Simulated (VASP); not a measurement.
Here is a VASP 6.6.1 calculation.

INCAR

```
SYSTEM = CuNi6S16
  PREC = Accurate
  ENCUT = 600
  EDIFF = 1E-7
  ISMEAR = 0
  SIGMA = 0.1
  LREAL = .False.
  LASPH = .True.
  NELM = 120
  ALGO = Normal
  ISIF = 3
  LWAVE = .False.
  LCHARG = .False.
  GGA = PS
  IBRION = 2
  NSW = 70
  EDIFFG = -0.04
  ISYM = 0
  GGA_COMPAT = .False.
  NELMIN = 4
```

The input KPOINTS:

```
Automatic mesh
0
Gamma
  2 2 2
  0.5 0.5 0.5
```

POSCAR

```
CuNi6S16
1.0
   -3.9468995524     -2.2787435191      6.3874667843
    3.9468995524     -2.2787435191      6.3874667843
    0.0000000000      4.5574870380      6.3874667843
Cu Ni S
1 6 16
Direct
    0.9968577899      0.0038770610      0.9994841115
    0.4994130878      0.5013556146      0.0006444880
    0.0006251928      0.9995838208      0.4946956921
    0.9981226079      0.5004516987      0.4959754911
    0.4969070204      0.0022151397      0.9995375454
    0.5027724746      0.9992278319      0.4985296950
    0.9977861002      0.4996644539      0.0039028691
    0.1968777924      0.1902225059      0.1979454672
    0.6899744557      0.6983099491      0.6927338065
    0.9085472632      0.6928493513      0.1923113211
    0.4104923513      0.1882720638      0.6991572043
    0.2061862772      0.9093496909      0.6812639318
    0.7034250704      0.4105024115      0.1874644248
    0.6935678315      0.1982998710      0.9138142407
    0.1874233356      0.6967167609      0.4092680276
    0.3079000941      0.3052279686      0.3067021960
    0.8049419440      0.8058451618      0.8067670700
    0.5858084264      0.8162981653      0.3018765064
    0.0892701984      0.3146449172      0.8020481483
    0.2989405262      0.5908735564      0.8175840673
    0.8006831435      0.0886471238      0.3098489826
    0.8121804945      0.3015761354      0.5889680363
    0.3127915594      0.7984246858      0.0919833509
```

Potentials or basis: VASP PAW PBE potentials, release 64 (Cu, Ni, S).

Launch:

```sh
$ cat potpaw_PBE.64/Cu/POTCAR potpaw_PBE.64/Ni/POTCAR potpaw_PBE.64/S/POTCAR > POTCAR
$ mpirun -np 1 vasp_std > vasp.out
```

Question: Estimate the relaxed volume.

Answer: 14.80 Å³/atom.

Question: Estimate the space group after relaxing (to 0.1 Å).

Answer: R-3 (No. 148).

Final structure:
```
Cu Ni S
1.0
    -3.93820   -2.27287    6.33641
     3.93710   -2.27362    6.33550
    -0.00121    4.54707    6.33614
Cu Ni S
1 6 16
Direct
  0.00043 0.00102 0.99888
  0.50020 0.50045 0.00007
  0.00025 0.00011 0.49985
  0.99964 0.50061 0.49955
  0.50000 0.00084 0.99951
  0.50006 0.00059 0.49976
  0.99979 0.50073 0.99984
  0.19650 0.19673 0.19639
  0.69465 0.69528 0.69444
  0.90531 0.69288 0.19953
  0.41379 0.18894 0.70087
  0.20042 0.90551 0.69189
  0.70149 0.41405 0.18830
  0.69229 0.20088 0.90483
  0.18782 0.70174 0.41318
  0.30529 0.30555 0.30528
  0.80364 0.80403 0.80308
  0.58625 0.81274 0.29826
  0.09466 0.30878 0.79948
  0.29872 0.58647 0.81227
  0.80018 0.09504 0.30736
  0.81201 0.29907 0.58579
  0.30813 0.80039 0.09409
```

Caveat: the k points lie up to 0.49 Å⁻¹ apart in the final cell, too coarse for converged energies and pressures of a metal; the PAW data sets were made with another functional, which shifts forces and pressure a little; the run has no spin polarisation. Spin polarisation is off, so any magnetic state and its effect on volume and gap are missing.

The PBEsol cell relaxation behind this (23 atoms in its input) took 41 min of wall time on one MPI rank of Intel Xeon 6975P-C (Granite Rapids). The host was shared with other jobs.
